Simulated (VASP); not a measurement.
# Al3Co2Ru (P-3m1) in VASP: a series of runs

Al3Co2Ru is run at these levels: PBE; tasks: single point.

Program: VASP 6.6.1. These are calculated values, not measurements. Logs are shortened: lines on timing, memory, paths and dates and some standing lists are left out, and cuts for length are marked.

## Step 1: The cell of the first run

The structure is trigonal, space group P-3m1 (No. 164). The conventional cell has a = 4.151 Å, b = 4.151 Å, c = 5.095 Å, α = 90.00°, β = 90.00°, γ = 120.00°. Within 3.3 Å of Al (site symmetry 3m) lie 5 Co at 2.49 to 2.60 Å and 3 Ru at 2.56 Å and 6 Al at 2.92 to 2.98 Å. Within 3.3 Å of Al (site symmetry -3m) lie 6 Co at 2.54 Å and 2 Ru at 2.55 Å and 6 Al at 2.92 Å. Within 3.3 Å of Co (site symmetry 3m) lie 8 Al at 2.49 to 2.60 Å and 3 Co at 2.92 Å and 3 Ru at 2.95 Å. Within 3.4 Å of Ru (site symmetry -3m) lie 8 Al at 2.55 to 2.56 Å and 6 Co at 2.95 Å.

## Step 2: Single point, PBE (12.67 Å³/atom)

File INCAR:

```
PREC     = Accurate       # precision mode
ENCUT    = 520            # plane-wave cutoff, eV
EDIFF    = 1E-6           # SCF threshold, eV
ISMEAR   = 0              # smearing method
SIGMA    = 0.1            # smearing width, eV
LREAL    = F              # projectors in reciprocal space
LASPH    = T              # aspherical terms in the spheres
NELM     = 60             # most SCF steps
ALGO     = Fast           # electronic algorithm
ISIF     = 2              # what is computed and relaxed
LWAVE    = F              # write WAVECAR
LCHARG   = F              # write CHGCAR
GGA      = PE             # functional
NBANDS   = 30             # bands
```

File KPOINTS:

```
Automatic mesh
0
Gamma
  12 12 8
```

File POSCAR:

```
Al3Co2Ru
1.0
    4.1510719595      0.0000000000      0.0000000000
   -2.0755359797      3.5949337698      0.0000000000
    0.0000000000      0.0000000000      5.0950444870
Al Co Ru
3 2 1
Direct
    0.3333333333      0.6666666667      0.3258870689
    0.6666666667      0.3333333333      0.6741129311
    0.0000000000      0.0000000000      0.0000000000
    0.3333333333      0.6666666667      0.8366864697
    0.6666666667      0.3333333333      0.1633135303
    0.0000000000      0.0000000000      0.5000000000
```

Potentials or basis: VASP PAW PBE potentials, release 64 (Al, Co, Ru_pv).

Run with:

```bash
> cat potpaw_PBE.64/Al/POTCAR potpaw_PBE.64/Co/POTCAR potpaw_PBE.64/Ru_pv/POTCAR > POTCAR
> mpirun -np 1 vasp_std > vasp.out
```

OUTCAR:

```text
PREC = Accurate
   ENCUT = 520
   EDIFF = 1E-6
   ISMEAR = 0
   LREAL = F
   LASPH = T
   NELM = 60
   ISIF = 2
   GGA = PE

 ion  position               nearest neighbor table
   1  0.333  0.667  0.326-   4 2.49   5 2.54   5 2.54   5 2.54   6 2.56   6 2.56   6 2.56   4 2.60
                             3 2.92   3 2.92   3 2.92   2 2.98   2 2.98   2 2.98
   2  0.667  0.333  0.674-   5 2.49   4 2.54   4 2.54   4 2.54   6 2.56   6 2.56   6 2.56   5 2.60
                             3 2.92   3 2.92   3 2.92   1 2.98   1 2.98   1 2.98
   3  0.000  0.000  0.000-   4 2.54   5 2.54   4 2.54   5 2.54   5 2.54   4 2.54   6 2.55   6 2.55
                             1 2.92   2 2.92   1 2.92   2 2.92   1 2.92   2 2.92
   4  0.333  0.667  0.837-   1 2.49   2 2.54   2 2.54   2 2.54   3 2.54   3 2.54   3 2.54   1 2.60
                             5 2.92   5 2.92   5 2.92   6 2.95   6 2.95   6 2.95
   5  0.667  0.333  0.163-   2 2.49   1 2.54   1 2.54   1 2.54   3 2.54   3 2.54   3 2.54   2 2.60
                             4 2.92   4 2.92   4 2.92   6 2.95   6 2.95   6 2.95
   6  0.000  0.000  0.500-   3 2.55   3 2.55   1 2.56   2 2.56   1 2.56   2 2.56   2 2.56   1 2.56
                             5 2.95   4 2.95   5 2.95   4 2.95   5 2.95   4 2.95

  LATTYP: Found a hexagonal cell.
 ALAT       =     4.1510719595
 C/A-ratio  =     1.2274045203

  Lattice vectors:

 A1 = (   4.1510719595,   0.0000000000,   0.0000000000)
 A2 = (  -2.0755359797,   3.5949337698,   0.0000000000)
 A3 = (   0.0000000000,   0.0000000000,   5.0950444870)

Analysis of symmetry for initial positions (statically):
=====================================================================
 Subroutine PRICEL returns:
 Original cell was already a primitive cell.

 Routine SETGRP: Setting up the symmetry group for a
 hexagonal supercell.

 Subroutine GETGRP returns: Found 12 space group operations
 (whereof 12 operations were pure point group operations)
 out of a pool of 24 trial point group operations.

The static configuration has the point symmetry D_3d.

Analysis of symmetry for dynamics (positions and initial velocities):
=====================================================================
 Subroutine PRICEL returns:
 Original cell was already a primitive cell.

 Routine SETGRP: Setting up the symmetry group for a
 hexagonal supercell.

 Subroutine GETGRP returns: Found 12 space group operations
 (whereof 12 operations were pure point group operations)
 out of a pool of 24 trial point group operations.

The dynamic configuration has the point symmetry D_3d.

 Subroutine INISYM returns: Found 12 space group operations
 (whereof 12 operations are pure point group operations),
 and found     1 'primitive' translations

----------------------------------------------------------------------------------------

                                     Primitive cell

  volume of cell :      76.0325

  direct lattice vectors                    reciprocal lattice vectors
     4.151071960  0.000000000  0.000000000     0.240901630  0.139084621  0.000000000
    -2.075535980  3.594933770  0.000000000     0.000000000  0.278169242  0.000000000
     0.000000000  0.000000000  5.095044487     0.000000000  0.000000000  0.196269140

  length of vectors
     4.151071960  4.151071959  5.095044487     0.278169241  0.278169242  0.196269140

  position of ions in fractional coordinates (direct lattice)
     0.333333333  0.666666667  0.325887069
     0.666666667  0.333333333  0.674112931
     0.000000000  0.000000000  0.000000000
     0.333333333  0.666666667  0.836686470
     0.666666667  0.333333333  0.163313530
     0.000000000  0.000000000  0.500000000

  ion indices of the primitive-cell ions
   primitive index   ion index
                 1           1
                 2           2
                 3           3
                 4           4
                 5           5
                 6           6

----------------------------------------------------------------------------------------

 KPOINTS: Automatic mesh

Automatic generation of k-mesh.
 Grid dimensions read from file:
 generate k-points for:   12   12    8

 Generating k-lattice:

  Cartesian coordinates                     Fractional coordinates (reciprocal lattice)
     0.020075136  0.011590385  0.000000000     0.083333333 -0.000000000  0.000000000
     0.000000000  0.023180770  0.000000000     0.000000000  0.083333333  0.000000000
     0.000000000  0.000000000  0.024533643     0.000000000  0.000000000  0.125000000

  Length of vectors
     0.023180770  0.023180770  0.024533643

  Shift w.r.t. Gamma in fractional coordinates (k-lattice)
     0.000000000  0.000000000  0.000000000

 Subroutine IBZKPT returns following result:
 ===========================================

 Found    131 irreducible k-points:

 Following reciprocal coordinates:
            Coordinates               Weight
  0.000000  0.000000  0.000000      1.000000
  0.083333  0.000000  0.000000      6.000000
  0.166667  0.000000  0.000000      6.000000
  0.250000  0.000000  0.000000      6.000000
  0.333333  0.000000  0.000000      6.000000
  0.416667  0.000000  0.000000      6.000000
[... 16 lines left out ...]
  0.166667  0.000000  0.125000      6.000000
  0.000000  0.166667  0.125000      6.000000
 [... further k-points ...]
   k-points           NKPTS =    131   k-points in BZ     NKDIM =    131   number of bands    NBANDS=     30
   number of dos      NEDOS =    301   number of ions     NIONS =      6
   total plane-waves  NPLWV =  40960
   dimension x,y,z NGX =    32 NGY =   32 NGZ =   40
   dimension x,y,z NGXF=    64 NGYF=   64 NGZF=   80
   ions per type =               3   2   1
   NGX,Y,Z   is equivalent  to a cutoff of  12.82, 12.82, 13.05 a.u.
   NGXF,Y,Z  is equivalent  to a cutoff of  25.63, 25.63, 26.10 a.u.
 SYSTEM =  unknown system
   PREC   = accura    normal or accurate (medium, high low for compatibility)
   ISTART =      0    job   : 0-new  1-cont  2-samecut
   ICHARG =      2    charge: 1-file 2-atom 10-const
   ISPIN  =      1    spin polarized calculation?
   LNONCOLLINEAR =      F non collinear calculations
   LSORBIT =      F    spin-orbit coupling
   LASPH  =      T    aspherical Exc in radial PAW
   ENCUT  =  520.0 eV  38.22 Ry    6.18 a.u.   7.72  7.72  9.47*2*pi/ulx,y,z
   NELM   =     60;   NELMIN=  2; NELMDL= -5     # of ELM steps
   EDIFF  = 0.1E-05   stopping-criterion for ELM
   LREAL  =      F    real-space projection
   EDIFFG = 0.1E-04   stopping-criterion for IOM
   NSW    =      0    number of steps for IOM
   IBRION =     -1    ionic relax: 0-MD 1-quasi-New 2-CG
   NFREE  =      0    steps in history (QN), initial steepest desc. (CG)
   ISIF   =      2    stress and relaxation
   ISYM   =      2    0-nonsym 1-usesym 2-fastsym
   POTIM  = 0.5000    time-step for ionic-motion
   TEBEG  =    0.0;   TEEND  =   0.0 temperature during run
   PSTRESS=    0.0 pullay stress
   NELECT =      41.0000    total number of electrons
   NUPDOWN=      -1.0000    fix difference up-down
   EMIN   =  10.00;   EMAX   =-10.00  energy-range for DOS
   EFERMI =   0.00;   METHOD = LEGACY
   ISMEAR =     0;   SIGMA  =   0.10  broadening in eV -4-tet -1-fermi 0-gaus
   EFERMI_NEDOS =   21; number of points for ismear=-14 and -15
   IALGO  =     68    algorithm
   IMIX   =      4    mixing-type and parameters
     AMIX     =   0.40;   BMIX     =  1.00
     AMIX_MAG =   1.60;   BMIX_MAG =  1.00
  volume/ion in A,a.u.               =      12.67        85.52
  Fermi-wavevector in a.u.,A,eV,Ry     =   1.332508  2.518074 24.158190  1.775577
  Thomas-Fermi vector in A             =   2.461437
   LORBIT       =      0    0 simple, 1 ext, 2 COOP (PROOUT), +10 PAW based schemes
   GGA     = PE    functional components
   LHFCALC =     F    Hartree Fock is set to
   AEXX    =    0.0000 exact exchange contribution
   IVDW    =     0    specifies the selected vdW correction
   LEPSILON=     F    determine dielectric tensor
   LRPA    =     F    only Hartree local field effects (RPA)
 non-spin polarized calculation
 RMM-DIIS sequential band-by-band and
 Gauss-broadening in eV      SIGMA  =   0.10
  energy-cutoff  :      520.00
  volume of cell :       76.03
 maximum number of plane-waves:      2075
 NGX is ok and might be reduce to    32
   NGX = 15   NGY = 15   NGZ = 19

 number of electron      41.0000013 magnetization

 Free energy of the ion-electron system (eV)
  ---------------------------------------------------
  ext. energy  EPLUGINS =         0.00000000
  ---------------------------------------------------
  free energy    TOTEN  =       -38.29744486 eV

  energy without entropy =      -38.28850002  energy(sigma->0) =      -38.29297244

 E-fermi :   9.9399     XC(G=0): -12.1740

 val. band max:        9.9327245972   @ k =   0.3333   0.0833   0.2500
 cond. band min:       9.9516481250   @ k =   0.0000   0.2500   0.3750
 fundamental gap:      0.0189235278
 Fermi energy:         9.9399233586

 k-point     1 :       0.0000    0.0000    0.0000
  band No.  band energies     occupation
      1     -32.0219      2.00000
      2     -32.0064      2.00000
      3     -32.0064      2.00000
      4      -0.2182      2.00000
      5       4.2901      2.00000
      6       4.9367      2.00000
[... 22 lines left out ...]
     29      15.8716      0.00000
     30      15.9168      0.00000

 k-point     2 :       0.0833    0.0000    0.0000
  band No.  band energies     occupation
      1     -32.0219      2.00000
      2     -32.0069      2.00000
      3     -32.0065      2.00000
      4      -0.1326      2.00000
      5       4.3417      2.00000
      6       4.9392      2.00000
[... 22 lines left out ...]
     29      15.8601      0.00000
     30      16.1148      0.00000

 k-point     3 :       0.1667    0.0000    0.0000
  band No.  band energies     occupation
      1     -32.0217      2.00000
      2     -32.0082      2.00000
      3     -32.0068      2.00000
      4       0.1222      2.00000
      5       4.4778      2.00000
      6       4.9213      2.00000
[... 682 lines left out ...]
     29      15.7506      0.00000
     30      16.3579      0.00000

 k-point    24 :       0.0000    0.1667    0.1250
  band No.  band energies     occupation
      1     -32.0218      2.00000
      2     -32.0082      2.00000
      3     -32.0068      2.00000
      4       0.2173      2.00000
      5       3.9611      2.00000
      6       5.1861      2.00000
[... 22 lines left out ...]
     29      16.4527      0.00000
     30      16.6711      0.00000

 [... further k-points ...]

------------------------ aborting loop because EDIFF is reached ----------------------------------------

  FORCE on cell =-STRESS in cart. coord.  units (eV):
  Direction    XX          YY          ZZ          XY          YZ          ZX
  --------------------------------------------------------------------------------------
  -------------------------------------------------------------------------------------
  Total       -2.4502083     -2.4502083     -2.4519436     -0.0000000      0.0000000      0.0000000
  in kB      -51.6314661    -51.6314661    -51.6680325     -0.0000000      0.0000000      0.0000000
  external PRESSURE =     -51.6436549 kB  Pullay stress =       0.0000000 kB

 VOLUME and BASIS-vectors are now :
 -----------------------------------------------------------------------------
  energy-cutoff  :      520.00
  volume of cell :       76.03
      direct lattice vectors                 reciprocal lattice vectors
     4.151071960  0.000000000  0.000000000     0.240901630  0.139084621  0.000000000
    -2.075535980  3.594933770  0.000000000     0.000000000  0.278169242  0.000000000
     0.000000000  0.000000000  5.095044487     0.000000000  0.000000000  0.196269140

 POSITION                                       TOTAL-FORCE (eV/Angst)
 -----------------------------------------------------------------------------------
     -0.00000      2.39662      1.66041        -0.000000      0.000000     -0.000450
      2.07554      1.19831      3.43464        -0.000000     -0.000000      0.000450
      0.00000      0.00000      0.00000        -0.000000      0.000000      0.000000
     -0.00000      2.39662      4.26295         0.000000     -0.000000     -0.005895
      2.07554      1.19831      0.83209         0.000000      0.000000      0.005895
      0.00000      0.00000      2.54752        -0.000000      0.000000      0.000000
 -----------------------------------------------------------------------------------
    total drift:                                0.000000      0.000000     -0.000000

  FREE ENERGIE OF THE ION-ELECTRON SYSTEM (eV)
  ---------------------------------------------------
  free  energy   TOTEN  =       -38.2974448599 eV

  energy  without entropy=      -38.2885000187  energy(sigma->0) =      -38.29297244
```

It took 3.7 min on 1 thread of Intel Xeon Platinum 8559C (Emerald Rapids), shared host; peak memory 0.4 GiB.

Results:

```yaml
Free_energy: -38.2974 eV
Pressure: -5.2 GPa
Largest_force: 0.006 eV/Å
Band_gap_on_the_k_mesh: zero (an odd number of electrons rules out a gap without spin polarisation)
```

Forces in eV/Å, atoms in the order of the input:
```
Al   0.000  0.000  0.000
Al   0.000  0.000  0.000
Al   0.000  0.000  0.000
Co   0.000  0.000 -0.006
Co   0.000  0.000  0.006
Ru   0.000  0.000  0.000
```

Caveat: the cell stands under tension; the run has no spin polarisation. Spin polarisation is off, so any magnetic state and its effect on volume and gap are missing.

## Step 3: Single point, PBE (13.04 Å³/atom)

This run uses another cell than the first one, of 13.04 Å³/atom.

Changes to INCAR since step 2:

```diff
@@ -7,3 +7,3 @@
 LASPH    = T              # aspherical terms in the spheres
-NELM     = 60             # most SCF steps
+NELM     = 100            # most SCF steps
 ALGO     = Fast           # electronic algorithm
```

File KPOINTS:

```
regular mesh
0
Gamma
  12 12 8
```

File POSCAR:

```
Al3Co2Ru
1.0
    4.1911901108      0.0000000000      0.0000000000
   -2.0955950554      3.6296771081      0.0000000000
    0.0000000000      0.0000000000      5.1435435757
Al Co Ru
3 2 1
Direct
    0.3333333333      0.6666666667      0.3261535330
    0.6666666667      0.3333333333      0.6738464670
    0.0000000000      0.0000000000      0.0000000000
    0.3333333333      0.6666666667      0.8367227614
    0.6666666667      0.3333333333      0.1632772386
    0.0000000000      0.0000000000      0.5000000000
```

Potentials or basis: VASP PAW PBE potentials, release 64 (Al, Co, Ru_pv).

Run with:

```bash
> cat potpaw_PBE.64/Al/POTCAR potpaw_PBE.64/Co/POTCAR potpaw_PBE.64/Ru_pv/POTCAR > POTCAR
> mpirun -np 1 vasp_std > vasp.out
```

Wall time 4.8 min (1 thread of Intel Xeon Platinum 8559C (Emerald Rapids), shared host); peak memory 0.41 GiB.

Results (log left out):

| Quantity | Value |
| --- | --- |
| Free energy | -38.1944 eV |
| Pressure | -9.6 GPa |
| Largest force | 0.010 eV/Å |
| Band gap on the k mesh | zero (an odd number of electrons rules out a gap without spin polarisation) |

Forces on the atoms (eV/Å):
```
Al   0.000  0.000  0.010
Al   0.000  0.000 -0.010
Al   0.000  0.000  0.000
Co   0.000  0.000 -0.010
Co   0.000  0.000  0.010
Ru   0.000  0.000  0.000
```

Levels at points of the mesh, in eV from the Fermi level:
```tsv
k point	band 18	band 19	band 20	band 21	band 22	band 23	band 24	band 25
(0.00, 0.00, 0.00)	-0.70	-0.33	-0.33	-0.30	3.08	3.08	3.76	3.76
(0.50, 0.00, 0.00)	-0.98	-0.97	-0.77	-0.74	0.38	1.33	2.10	3.54
(0.00, 0.00, 0.50)	-0.82	0.39	0.39	2.83	2.83	3.03	3.09	4.14
(0.50, 0.00, 0.50)	-0.89	-0.87	-0.78	-0.21	0.86	1.64	2.32	3.08
```

Caveat: the cell stands under tension; the run has no spin polarisation. Spin polarisation is off, so any magnetic state and its effect on volume and gap are missing.

## Step 4: Single point, PBE, collinear spin, ferromagnetic start

This run uses another cell than the first one, of 12.31 Å³/atom.

File INCAR:

```
SYSTEM = Al3Co2Ru
ALGO = Fast ; EDIFF = 1E-6
ENCUT = 520 ; GGA = PE
ISIF = 2 ; ISMEAR = 0
ISPIN = 2 ; LASPH = .TRUE.
LCHARG = .FALSE. ; LMAXMIX = 4
LORBIT = 11 ; LREAL = .FALSE.
LWAVE = .FALSE. ; MAGMOM = 0 0 0 3 3 0
NBANDS = 34 ; NELM = 150
PREC = Accurate ; SIGMA = 0.1
```

File KPOINTS:

```
k-points
0
G
  6 6 4
  0 0 0
```

File POSCAR:

```
Al3Co2Ru
1.0
    4.1066315343      0.0000000000      0.0000000000
   -2.0533157671      3.5564472327      0.0000000000
    0.0000000000      0.0000000000      5.0562835964
Al Co Ru
3 2 1
Direct
    0.3333333333      0.6666666667      0.3255764201
    0.6666666667      0.3333333333      0.6744235799
    0.0000000000      0.0000000000      0.0000000000
    0.3333333333      0.6666666667      0.8369288681
    0.6666666667      0.3333333333      0.1630711319
    0.0000000000      0.0000000000      0.5000000000
```

Run with:

```bash
> cat potpaw_PBE.64/Al/POTCAR potpaw_PBE.64/Co/POTCAR potpaw_PBE.64/Ru_pv/POTCAR > POTCAR
> mpirun -np 1 vasp_std > vasp.out
```

Run time: 2 min. Hardware: 1 thread of Intel Xeon Platinum 8559C (Emerald Rapids), shared host; peak memory 0.28 GiB.

Results (log left out):

```yaml
Free_energy: -38.3185 eV
Pressure: -0.1 GPa
Largest_force: 0.010 eV/Å
Net_moment: 0.00 μB per cell
Valence_electrons_inside_the_program's_atomic_spheres: Al 0.81; Co 8.37; Ru 12.91
```

Forces in eV/Å, atoms in the order of the input:
```
Al   0.000  0.000 -0.003
Al   0.000  0.000  0.003
Al   0.000  0.000  0.000
Co   0.000  0.000 -0.010
Co   0.000  0.000  0.010
Ru   0.000  0.000  0.000
```

Levels at points of the mesh, in eV from the Fermi level:
Spin up:
```csv
k point,band 19,band 20,band 21,band 22,band 23,band 24
"(0.00, 0.00, 0.00)",-0.33,-0.33,-0.27,3.30,3.30,3.99
"(0.50, 0.00, 0.00)",-1.02,-0.80,-0.77,0.45,1.49,2.31
"(0.00, 0.00, 0.50)",0.47,0.47,2.93,2.93,3.09,3.59
"(0.50, 0.00, 0.50)",-0.92,-0.83,-0.19,0.99,1.80,2.51
```
Spin down:
| k point | band 19 | band 20 | band 21 | band 22 | band 23 | band 24 |
| --- | --- | --- | --- | --- | --- | --- |
| (0.00, 0.00, 0.00) | -0.33 | -0.33 | -0.27 | 3.30 | 3.30 | 3.99 |
| (0.50, 0.00, 0.00) | -1.02 | -0.80 | -0.77 | 0.45 | 1.49 | 2.31 |
| (0.00, 0.00, 0.50) | 0.47 | 0.47 | 2.92 | 2.92 | 3.09 | 3.59 |
| (0.50, 0.00, 0.50) | -0.92 | -0.83 | -0.19 | 0.99 | 1.80 | 2.51 |
